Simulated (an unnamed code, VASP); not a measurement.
NiO: VASP beside the unnamed code

POSCAR

```
NiO
1.0
    0.0095540000      2.0500540000      2.0500170000
    2.0692180000     -0.0005170000      2.0600880000
    2.0707310000      2.0616380000     -0.0020300000
Ni O
1 1
Direct
    0.0121350000      0.0122070000      0.9814330000
    0.4989660000      0.5308610000      0.4812040000
```

File INCAR.step1:

```
PREC = Accurate
ENCUT = 660
ISMEAR = -5
SIGMA = 0.1
LREAL = F
LASPH = T
NELM = 200
ISPIN = 2
MAGMOM = 1.82 0.32
LMAXMIX = 4
NBANDS = 19
GGA = PE
ALGO = Normal
EDIFF = 1E-5
LWAVE = T
LCHARG = F
GGA_COMPAT = F
```

INCAR.step2

```
PREC = Accurate
ENCUT = 660
EDIFF = 1E-6
ISMEAR = -5
SIGMA = 0.1
LREAL = F
LASPH = T
NELM = 200
ALGO = Normal
ISIF = 2
LWAVE = F
LCHARG = F
ISPIN = 2
MAGMOM = 1.82 0.32
LORBIT = 11
LMAXMIX = 4
METAGGA = R2SCAN
LMIXTAU = T
NBANDS = 19
ISTART = 1
GGA_COMPAT = F
```

File KPOINTS:

```
regular mesh
0
Gamma
  7 7 7
```

Input for the unnamed code:

```yaml
crystal:
  lattice:
    - [0.009554, 2.050054, 2.050017]
    - [2.069218, -0.000517, 2.060088]
    - [2.070731, 2.061638, -0.00203]
  atoms:
    - { symbol: Ni, position: [0.012135, 0.012207, 0.981433] }
    - { symbol: O, position: [0.498966, 0.530861, 0.481204] }
kpoints:
  mp_grid: { grid: [7, 7, 7], shift: [0.0, 0.0, 0.0] }
magnetization:
  spin_polarized: true
scf:
  occupations: { method: tetrahedron }
  lower_state_search: "off"
  max_iter: 200
hamiltonian:
  pseudopotentials: { kind: paw }
  xc: r2scan
basis:
  ecutwfc: 500
  fft_grid_basis: typed
output:
  forces: true
  stress: true
  eigenvalues: true
  bader: true
  populations: true
  elf: true
  write_potential: true
  volumetric_format: npy
  dos:
    e_range: [-12, 8]
    de: 0.05
    projected: { site_lists: { Ni: [Ni], O: [O] } }
checkpoint:
  read: saved_state
```

Alike in both runs: task single point; functional r2SCAN; k mesh 7 × 7 × 7; occupations tetrahedron; collinear spin.

```csv
,VASP,unnamed code
version,VASP 6.6.1,unnamed code
potentials or method,"VASP PAW PBE potentials, release 64 (Ni, O)",PAW plane waves
plane-wave cutoff (eV),660,500
valence electrons in the cell,16,24
```

|  | VASP | unnamed code | unnamed code less VASP |
| --- | --- | --- | --- |
| gap on the k mesh at the Fermi level (eV) | 0.66 | 0.74 | +0.079 |
| pressure (GPa) | 12.1 | 12.5 | +0.38 |
| traceless stress, the component that is largest in VASP (GPa) | -0.58 | -0.60 | -0.020 |
| rms of the force components (eV/Å) | 0.125 | 0.127 | +0.0022 |
| net moment per atom (μB) | 1.00 | 1.00 | 0.000 |
| size of the moment on the site where the two differ most (μB) | 1.69 | 1.65 | -0.034 |

VASP's potentials were made for PBE, not for r2SCAN. Site moments also hang on the region over which each program counts them. Atom by atom the forces differ by 0.003 eV/Å (rms over components). With one functional, cell and mesh, what is left measures potentials, basis and numerics. VASP's potentials hold 16 valence electrons a cell and the unnamed code's 24, so a difference there can come from the potentials and not from the codes. The unnamed code's warnings: band table not solved further, product built on unsolved table, stability check not made, tetrahedron derivatives may miss energy slope.
